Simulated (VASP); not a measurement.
A run of VASP 6.6.1 is set up as follows.

Contents of INCAR:

```
PREC = Accurate ; ENCUT = 500
EDIFF = 1E-7 ; ISMEAR = 0
SIGMA = 0.2 ; LREAL = F
LASPH = T ; NELM = 200
ALGO = Normal ; ISIF = 3
LWAVE = F ; LCHARG = F
GGA = PE ; IBRION = 2
NSW = 36 ; EDIFFG = -0.08
GGA_COMPAT = F ; NELMIN = 4
LMAXMIX = 6
```

KPOINTS

```
regular mesh
0
Gamma
  5 5 3
```

The input POSCAR:

```
NdZrS2
1.0
    4.2601608100      0.0000000000      0.0000000000
    0.0000000000      4.2601608100      0.0000000000
    0.0000000000      0.0000000000      6.1364137300
Nd Zr S
1 1 2
Direct
    0.0000000000      0.0000000000      0.3556454300
    0.0000000000      0.0000000000      0.9444581900
    0.5000000000      0.0000000000      0.1947510000
    0.0000000000      0.5000000000      0.1947510000
```

Potentials or basis: VASP PAW PBE potentials, release 64 (Nd_3, Zr_sv, S), 4f in core.

Launch:

```console
$ cat potpaw_PBE.64/Nd_3/POTCAR potpaw_PBE.64/Zr_sv/POTCAR potpaw_PBE.64/S/POTCAR > POTCAR
$ mpirun -np 1 vasp_std > vasp.out
```

Question: Estimate the relaxed volume.

Answer: 33.12 Å³/atom.

Question: Estimate the relaxed cell.

Answer: a = 4.560 Å, b = 4.560 Å, c = 6.372 Å, α = 90.00°, β = 90.00°, γ = 90.00°.

Forces on the atoms (eV/Å):
```
Nd   0.000  0.000 -0.005
Zr   0.000  0.000 -0.039
S    0.000  0.000  0.022
S    0.000  0.000  0.022
```

Caveat: the volume moved by over 15 % at a fixed basis, so the end points are rough; spin-orbit coupling is left out, which moves the levels of the heavy elements; the 4f electrons are frozen in the core, so they carry no moment and show no levels; an odd number of electrons without spin polarisation forces a metal; a magnetic or distorted state may lie lower; the run has no spin polarisation; the relaxation stopped at a loose force limit of 0.08 eV/Å, so its end isn't a converged minimum. Spin polarisation is off, so any magnetic state and its effect on volume and gap are missing.

Cost: the PBE cell relaxation behind this (4 atoms in its input) took 3.4 min of wall time on one MPI rank of AMD EPYC 9R45 (Zen 5). The host was shared with other jobs.
